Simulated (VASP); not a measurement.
# Na2AsI (R-3m) in VASP: notebook

Aim: see how the results for Na2AsI move with the level of theory and the settings. Levels: r2SCAN+D3(BJ), r2SCAN. Tasks: single point.

Program: VASP 6.6.1. These are calculated values, not measurements. Logs are shortened: lines on timing, memory, paths and dates and some standing lists are left out, and cuts for length are marked.

## Step 1: The cell of the first run

Symmetry: R-3m, No. 166, trigonal system. Conventional cell: a = 4.269 Å, b = 4.269 Å, c = 21.644 Å, α = 90.00°, β = 90.00°, γ = 120.00°. Within 3.7 Å of As (site symmetry -3m) lie 6 Na at 2.83 Å. I (site symmetry -3m) has 6 Na at 3.31 Å and 6 I at 4.27 Å and 6 As at 4.37 Å within 4.4 Å. Na (site symmetry 3m) has 3 As at 2.83 Å and 3 I at 3.31 Å and 3 Na at 3.73 Å within 3.8 Å.

## Step 2: Single point, r2SCAN+D3(BJ)

POSCAR reads:

```
Na2AsI
1.0
    2.1347420000      3.6974780000      0.0000000000
   -2.1347420000      3.6974780000      0.0000000000
   -2.1347420000      1.2324890000      7.2145250000
As I Na
1 1 2
Direct
    0.5000000000      0.0000000000      0.5000000000
    0.0000000000      0.0000000000      0.0000000000
    0.2313000000      0.5374000000      0.6939000000
    0.7687000000      0.4626000000      0.3061000000
```

INCAR.step1 reads:

```
SYSTEM = Na2AsI
PREC = Accurate ; ENCUT = 550
ISMEAR = -5 ; SIGMA = 0.1
LREAL = .FALSE. ; LASPH = .TRUE.
NELM = 120 ; NBANDS = 21
GGA = PE ; ALGO = Normal
EDIFF = 1E-5 ; LWAVE = .TRUE.
LCHARG = .FALSE. ; GGA_COMPAT = .FALSE.
```

INCAR.step2 reads:

```
SYSTEM = Na2AsI
PREC = Accurate ; ENCUT = 550
EDIFF = 1E-6 ; ISMEAR = -5
SIGMA = 0.1 ; LREAL = .FALSE.
LASPH = .TRUE. ; NELM = 120
ALGO = Normal ; ISIF = 2
LWAVE = .FALSE. ; LCHARG = .TRUE.
METAGGA = R2SCAN ; LMIXTAU = .TRUE.
IVDW = 12 ; VDW_S6 = 1.0
VDW_S8 = 0.78981345 ; VDW_A1 = 0.49484001
VDW_A2 = 5.73083694 ; LELF = .TRUE.
LVHAR = .TRUE. ; NBANDS = 21
ISTART = 1 ; GGA_COMPAT = .FALSE.
```

KPOINTS reads:

```
Automatic mesh
0
G
  5 5 5
  0 0 0
```

Potentials or basis: VASP PAW PBE potentials, release 64 (As, I, Na_pv).

The run is started by

```bash
$ cat potpaw_PBE.64/As/POTCAR potpaw_PBE.64/I/POTCAR potpaw_PBE.64/Na_pv/POTCAR > POTCAR
$ cp INCAR.step1 INCAR
$ mpirun -np 1 vasp_std > vasp.out
$ cp INCAR.step2 INCAR
$ mpirun -np 1 vasp_std > vasp.out
```

OUTCAR:

```text
SYSTEM = Na2AsI
   PREC = Accurate
   ENCUT = 550
   EDIFF = 1E-6
   ISMEAR = -5
   LREAL = .FALSE.
   LASPH = .TRUE.
   NELM = 120
   ISIF = 2
   METAGGA = R2SCAN
   IVDW = 12
   ISTART = 1
 IVDW          = 12

 ion  position               nearest neighbor table
   1  0.500  0.000  0.500-   3 2.83   4 2.83   3 2.83   3 2.83   4 2.83   4 2.83
   2  0.000  0.000  0.000-
   3  0.231  0.537  0.694-   1 2.83   1 2.83   1 2.83
   4  0.769  0.463  0.306-   1 2.83   1 2.83   1 2.83

  LATTYP: Found a trigonal (rhomboedric) cell.
 ALAT       =     7.6240096745
 COS(alpha) =     0.8431971660

  Lattice vectors:

 A1 = (   2.1347420000,   1.2324890000,   7.2145250000)
 A2 = (  -2.1347420000,   1.2324890000,   7.2145250000)
 A3 = (   0.0000000000,  -2.4649890000,   7.2145250000)

Analysis of symmetry for initial positions (statically):
=====================================================================
 Subroutine PRICEL returns:
 Original cell was already a primitive cell.

 Routine SETGRP: Setting up the symmetry group for a
 trigonal (rhombohedral) supercell.

 Subroutine GETGRP returns: Found 12 space group operations
 (whereof 12 operations were pure point group operations)
 out of a pool of 12 trial point group operations.

The static configuration has the point symmetry D_3d.

Analysis of symmetry for dynamics (positions and initial velocities):
=====================================================================
 Subroutine PRICEL returns:
 Original cell was already a primitive cell.

 Routine SETGRP: Setting up the symmetry group for a
 trigonal (rhombohedral) supercell.

 Subroutine GETGRP returns: Found 12 space group operations
 (whereof 12 operations were pure point group operations)
 out of a pool of 12 trial point group operations.

The dynamic configuration has the point symmetry D_3d.

 Subroutine INISYM returns: Found 12 space group operations
 (whereof 12 operations are pure point group operations),
 and found     1 'primitive' translations

----------------------------------------------------------------------------------------

                                     Primitive cell

  volume of cell :     113.8908

  direct lattice vectors                    reciprocal lattice vectors
     2.134742000  3.697478000  0.000000000     0.234220341  0.135227309  0.046203157
    -2.134742000  3.697478000  0.000000000    -0.234220341  0.135227309 -0.092406107
    -2.134742000  1.232489000  7.214525000     0.000000000  0.000000000  0.138609264

  length of vectors
     4.269480878  4.269480878  7.624009675     0.274372603  0.285804972  0.138609264

  position of ions in fractional coordinates (direct lattice)
     0.500000000  0.000000000  0.500000000
     0.000000000  0.000000000  0.000000000
     0.231300000  0.537400000  0.693900000
     0.768700000  0.462600000  0.306100000

  ion indices of the primitive-cell ions
   primitive index   ion index
                 1           1
                 2           2
                 3           3
                 4           4

----------------------------------------------------------------------------------------

 KPOINTS: Automatic mesh

Automatic generation of k-mesh.
 Grid dimensions read from file:
 generate k-points for:    5    5    5

 Generating k-lattice:

  Cartesian coordinates                     Fractional coordinates (reciprocal lattice)
     0.046844068  0.027045462  0.009240631     0.200000000  0.000000000  0.000000000
    -0.046844068  0.027045462 -0.018481221     0.000000000  0.200000000  0.000000000
     0.000000000  0.000000000  0.027721853     0.000000000  0.000000000  0.200000000

  Length of vectors
     0.054874521  0.057160994  0.027721853

  Shift w.r.t. Gamma in fractional coordinates (k-lattice)
     0.000000000  0.000000000  0.000000000

 TETIRR: Found    162 inequivalent tetrahedra from      750

 Subroutine IBZKPT returns following result:
 ===========================================

 Found     19 irreducible k-points:

 Following reciprocal coordinates:
            Coordinates               Weight
  0.000000  0.000000  0.000000      1.000000
  0.200000 -0.000000  0.000000      6.000000
  0.400000  0.000000 -0.000000      6.000000
 -0.000000  0.200000  0.000000      6.000000
  0.400000  0.200000 -0.000000      6.000000
 -0.400000  0.200000  0.000000     12.000000
[... 11 lines left out ...]
  0.000000  0.000000  0.400000      2.000000
  0.200000 -0.000000  0.400000      6.000000
   k-points           NKPTS =     19   k-points in BZ     NKDIM =     19   number of bands    NBANDS=     21
   number of dos      NEDOS =    301   number of ions     NIONS =      4
   total plane-waves  NPLWV =  77760
   dimension x,y,z NGX =    36 NGY =   36 NGZ =   60
   dimension x,y,z NGXF=    72 NGYF=   72 NGZF=  120
   ions per type =               1   1   2
   NGX,Y,Z   is equivalent  to a cutoff of  14.02, 14.02, 13.08 a.u.
   NGXF,Y,Z  is equivalent  to a cutoff of  28.04, 28.04, 26.17 a.u.
 SYSTEM =  Na2AsI
   PREC   = accura    normal or accurate (medium, high low for compatibility)
   ISTART =      1    job   : 0-new  1-cont  2-samecut
   ICHARG =      0    charge: 1-file 2-atom 10-const
   ISPIN  =      1    spin polarized calculation?
   LNONCOLLINEAR =      F non collinear calculations
   LSORBIT =      F    spin-orbit coupling
   LASPH  =      T    aspherical Exc in radial PAW
   ENCUT  =  550.0 eV  40.42 Ry    6.36 a.u.   8.16  8.16 14.58*2*pi/ulx,y,z
   NELM   =    120;   NELMIN=  2; NELMDL=  0     # of ELM steps
   EDIFF  = 0.1E-05   stopping-criterion for ELM
   LREAL  =      F    real-space projection
[... 7 lines left out ...]
   TEBEG  =    0.0;   TEEND  =   0.0 temperature during run
   PSTRESS=    0.0 pullay stress
   NELECT =      26.0000    total number of electrons
   NUPDOWN=      -1.0000    fix difference up-down
   EMIN   =  10.00;   EMAX   =-10.00  energy-range for DOS
   EFERMI =   0.00;   METHOD = LEGACY
   ISMEAR =    -5;   SIGMA  =   0.10  broadening in eV -4-tet -1-fermi 0-gaus
   EFERMI_NEDOS =   21; number of points for ismear=-14 and -15
   IALGO  =     38    algorithm
   IMIX   =      4    mixing-type and parameters
     AMIX     =   0.40;   BMIX     =  1.00
     AMIX_MAG =   1.60;   BMIX_MAG =  1.00
  volume/ion in A,a.u.               =      28.47       192.14
  Fermi-wavevector in a.u.,A,eV,Ry     =   1.000544  1.890755 13.620644  1.001089
  Thomas-Fermi vector in A             =   2.132908
   LORBIT       =      0    0 simple, 1 ext, 2 COOP (PROOUT), +10 PAW based schemes
   METAGGA = R2SCAN    functional components
   LHFCALC =     F    Hartree Fock is set to
   AEXX    =    0.0000 exact exchange contribution
   IVDW    =    12    specifies the selected vdW correction
   LEPSILON=     F    determine dielectric tensor
   LRPA    =     F    only Hartree local field effects (RPA)
 non-spin polarized calculation
 Fermi weights with tetrahedron method with Bloechl corrections
  energy-cutoff  :      550.00
  volume of cell :      113.89
 maximum number of plane-waves:      3351
 NGX is ok and might be reduce to    36

 number of electron      26.0000000 magnetization

 Free energy of the ion-electron system (eV)
  ---------------------------------------------------
  ext. energy  EPLUGINS =         0.00000000
  ---------------------------------------------------
  free energy    TOTEN  =       -47.83023493 eV

  energy without entropy =      -47.83023493  energy(sigma->0) =      -47.83023493

 E-fermi :   1.2167     XC(G=0):  -8.5668

 val. band max:        1.5571789612   @ k =   0.0000   0.0000   0.0000
 cond. band min:       1.2295294868   @ k =  -0.4000   0.4000   0.2000
 fundamental gap:     -0.3276494744
 Fermi energy:         1.2167042845

 k-point     1 :       0.0000    0.0000    0.0000
  band No.  band energies     occupation
      1     -22.5267      2.00000
      2     -22.5227      2.00000
      3     -22.5224      2.00000
      4     -22.5190      2.00000
      5     -22.5188      2.00000
      6     -22.5049      2.00000
[... 13 lines left out ...]
     20       9.7897      0.00000
     21       9.7899      0.00000

 k-point     2 :       0.2000   -0.0000    0.0000
  band No.  band energies     occupation
      1     -22.5288      2.00000
      2     -22.5256      2.00000
      3     -22.5243      2.00000
      4     -22.5187      2.00000
      5     -22.5183      2.00000
      6     -22.5055      2.00000
[... 13 lines left out ...]
     20       9.9999      0.00000
     21      10.3848      0.00000

 k-point     3 :       0.4000    0.0000   -0.0000
  band No.  band energies     occupation
      1     -22.5350      2.00000
      2     -22.5293      2.00000
      3     -22.5266      2.00000
      4     -22.5188      2.00000
      5     -22.5149      2.00000
      6     -22.5076      2.00000
[... 13 lines left out ...]
     20      10.3580      0.00000
     21      10.5469      0.00000

 k-point     4 :      -0.0000    0.2000    0.0000
  band No.  band energies     occupation
      1     -22.5288      2.00000
      2     -22.5260      2.00000
      3     -22.5242      2.00000
      4     -22.5185      2.00000
      5     -22.5183      2.00000
      6     -22.5055      2.00000
[... 13 lines left out ...]
     20       9.8145      0.00000
     21      10.0946      0.00000

 k-point     5 :       0.4000    0.2000   -0.0000
  band No.  band energies     occupation
      1     -22.5326      2.00000
      2     -22.5292      2.00000
      3     -22.5260      2.00000
      4     -22.5202      2.00000
      5     -22.5153      2.00000
      6     -22.5067      2.00000
[... 13 lines left out ...]
     20       9.4782      0.00000
     21      10.3240      0.00000
[... 262 lines left out ...]
     20       9.7889      0.00000
     21      10.6166      0.00000

 k-point    17 :       0.0000   -0.2000    0.2000
  band No.  band energies     occupation
      1     -22.5288      2.00000
      2     -22.5260      2.00000
      3     -22.5242      2.00000
      4     -22.5184      2.00000
      5     -22.5178      2.00000
      6     -22.5060      2.00000
[... 13 lines left out ...]
     20       9.7801      0.00000
     21       9.9318      0.00000

 k-point    18 :       0.0000    0.0000    0.4000
  band No.  band energies     occupation
      1     -22.5256      2.00000
      2     -22.5227      2.00000
      3     -22.5224      2.00000
      4     -22.5190      2.00000
      5     -22.5188      2.00000
      6     -22.5060      2.00000
[... 13 lines left out ...]
     20       9.9594      0.00000
     21      10.0813      0.00000

 k-point    19 :       0.2000   -0.0000    0.4000
  band No.  band energies     occupation
      1     -22.5288      2.00000
      2     -22.5256      2.00000
      3     -22.5244      2.00000
      4     -22.5186      2.00000
      5     -22.5176      2.00000
      6     -22.5063      2.00000
[... 13 lines left out ...]
     20       9.7554      0.00000
     21      10.2936      0.00000

------------------------ aborting loop because EDIFF is reached ----------------------------------------

 Edisp (eV)   -0.51530

 E8    (eV) :    -0.1855

  FORCE on cell =-STRESS in cart. coord.  units (eV):
  Direction    XX          YY          ZZ          XY          YZ          ZX
  --------------------------------------------------------------------------------------
  -------------------------------------------------------------------------------------
  Total       0.71375     0.71375     0.03483     0.00000    -0.00000     0.00000
  in kB      10.04084    10.04082     0.48994     0.00000    -0.00000     0.00000
  external pressure =        6.86 kB  Pullay stress =        0.00 kB

 VOLUME and BASIS-vectors are now :
 -----------------------------------------------------------------------------
  energy-cutoff  :      550.00
  volume of cell :      113.89
      direct lattice vectors                 reciprocal lattice vectors
     2.134742000  3.697478000  0.000000000     0.234220341  0.135227309  0.046203157
    -2.134742000  3.697478000  0.000000000    -0.234220341  0.135227309 -0.092406107
    -2.134742000  1.232489000  7.214525000     0.000000000  0.000000000  0.138609264

 POSITION                                       TOTAL-FORCE (eV/Angst)
 -----------------------------------------------------------------------------------
      0.00000      2.46498      3.60726        -0.000000     -0.000000      0.000000
      0.00000      0.00000      0.00000         0.000000     -0.000000      0.000000
     -2.13474      3.69748      5.00616         0.000000     -0.000000      0.939077
     -0.00000      4.92997      2.20837        -0.000000      0.000000     -0.939077
 -----------------------------------------------------------------------------------
    total drift:                               -0.000000      0.000000      0.000000

  FREE ENERGIE OF THE ION-ELECTRON SYSTEM (eV)
  ---------------------------------------------------
  free  energy   TOTEN  =       -48.3455371714 eV

  energy  without entropy=      -48.3455371714  energy(sigma->0) =      -48.34553717
```

Wall time 3 min (1 thread of Intel Xeon (Emerald Rapids), shared host); peak memory 0.32 GiB.

Results:

| Quantity | Value |
| --- | --- |
| Free energy | -48.3455 eV |
| Pressure | 0.7 GPa |
| Largest force | 0.939 eV/Å |
| Band gap on the k mesh | zero (bands 13 and 14 overlap by 0.81 eV) |
| Dispersion energy per atom | -0.129 eV |

Forces on the atoms (eV/Å):
```
As   0.000  0.000  0.000
I    0.000  0.000  0.000
Na   0.000  0.000  0.939
Na   0.000  0.000 -0.939
```

Stress tensor (GPa, compression positive):
```
1.00 0.00 0.00
0.00 1.00 0.00
0.00 0.00 0.05
```

Levels at points of the mesh, in eV from the Fermi level:
```tsv
k point	band 10	band 11	band 12	band 13	band 14	band 15	band 16	band 17
(0.00, 0.00, 0.00)	-0.33	-0.33	0.34	0.68	0.68	4.53	5.60	7.97
```

Caveat: the PAW data sets were made with another functional, which shifts forces and pressure a little; spin-orbit coupling is left out, which moves the levels of the heavy elements; tetrahedron occupations give inexact forces and stress in metals.

## Step 3: Single point, r2SCAN

POSCAR is that of step 2.

INCAR.step1 reads:

```
SYSTEM = Na2AsI
ALGO = Normal ; EDIFF = 1E-5
ENCUT = 550 ; GGA = PE
GGA_COMPAT = .False. ; ISMEAR = 1
LASPH = .True. ; LCHARG = .False.
LREAL = .False. ; LWAVE = .True.
NBANDS = 21 ; NELM = 120
PREC = Accurate ; SIGMA = 0.018
```

INCAR.step2 reads:

```
SYSTEM = Na2AsI
ALGO = Normal ; EDIFF = 1E-6
ENCUT = 550 ; GGA_COMPAT = .False.
ISIF = 2 ; ISMEAR = 1
ISTART = 1 ; LASPH = .True.
LCHARG = .False. ; LMIXTAU = .True.
LREAL = .False. ; LWAVE = .False.
METAGGA = R2SCAN ; NBANDS = 21
NELM = 120 ; PREC = Accurate
SIGMA = 0.018
```

KPOINTS reads:

```
k-points
0
Gamma
  5 5 5
  0 0 0
```

Potentials or basis: VASP PAW PBE potentials, release 64 (As, I, Na_pv).

The run is started by

```bash
$ cat potpaw_PBE.64/As/POTCAR potpaw_PBE.64/I/POTCAR potpaw_PBE.64/Na_pv/POTCAR > POTCAR
$ cp INCAR.step1 INCAR
$ mpirun -np 1 vasp_std > vasp.out
$ cp INCAR.step2 INCAR
$ mpirun -np 1 vasp_std > vasp.out
```

It took 4.8 min on 1 thread of Intel Xeon 8481C, shared host; peak memory 0.32 GiB.

Results (log left out):

```yaml
Free_energy: -47.8272 eV
Pressure: 1.4 GPa
Largest_force: 0.915 eV/Å
Band_gap_on_the_k_mesh: zero (bands 13 and 14 overlap by 0.84 eV)
```

Forces in eV/Å, atoms in the order of the input:
```
As   0.000  0.000  0.000
I    0.000  0.000  0.000
Na   0.000  0.000  0.915
Na   0.000  0.000 -0.915
```

Stress tensor (GPa, compression positive):
```
1.82 0.00 0.00
0.00 1.82 0.00
0.00 0.00 0.71
```

Levels at points of the mesh, in eV from the Fermi level:
```
           k point  band 9  band 10  band 11  band 12  band 13  band 14  band 15  band 16  band 17  band 18
(0.00, 0.00, 0.00)   -2.87    -0.33    -0.33     0.34     0.70     0.70     4.54     5.60     7.99     7.99
```

Caveat: the PAW data sets were made with another functional, which shifts forces and pressure a little; spin-orbit coupling is left out, which moves the levels of the heavy elements.
